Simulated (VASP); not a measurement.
Set up this calculation in VASP 6.6.1, as the native input.

```
Task                   : single point
Functional             : LDA
Potentials or basis    : VASP PAW LDA potentials, release 64 (Zr_sv, Os)
Cutoff                 : 520 eV
k mesh                 : 13 × 13 × 13
Occupations            : fermi-dirac, width 0.03 eV
Spin                   : no spin polarisation
Dipole correction      : no
Further INCAR settings : ALGO = Normal; EDIFF = 1e-06; NBANDS = 17
```

The structure of ZrOs lies in POSCAR:

```
ZrOs
1.0
    3.2630000000      0.0000000000      0.0000000000
    0.0000000000      3.2630000000      0.0000000000
    0.0000000000      0.0000000000      3.2303700000
Zr Os
1 1
Direct
    0.5000000000      0.5000000000      0.5000000000
    0.0000000000      0.0000000000      0.0000000000
```

This cell differs from its parent crystal: zz strain of -1 %.

The input as run:

INCAR

```
  PREC = Accurate
  ENCUT = 520
  EDIFF = 1E-6
  ISMEAR = -1
  SIGMA = 0.03
  LREAL = False
  LASPH = True
  NELM = 60
  ALGO = Normal
  ISIF = 2
  LWAVE = False
  LCHARG = True
  LELF = True
  LVHAR = True
  NBANDS = 17
```

KPOINTS

```
regular mesh
0
Gamma
  13 13 13
```

Potentials or basis: VASP PAW LDA potentials, release 64 (Zr_sv, Os).

Run with:

```console
$ cat potpaw_LDA.64/Zr_sv/POTCAR potpaw_LDA.64/Os/POTCAR > POTCAR
$ mpirun -np 1 vasp_std > vasp.out
```

Results of the run:

```yaml
Pressure: -5.1 GPa
Band_gap_on_the_k_mesh: zero (bands 10 and 11 overlap by 1.13 eV)
```

Caveat: the cell differs from its parent crystal (zz strain of -1 %); the cell stands under tension; spin-orbit coupling is left out, which moves the levels of the heavy elements.

Run time: 49 s on 1 thread of Intel(R) Xeon(R) Platinum 8488C (Sapphire Rapids), on a shared host, peak memory 0.22 GiB.
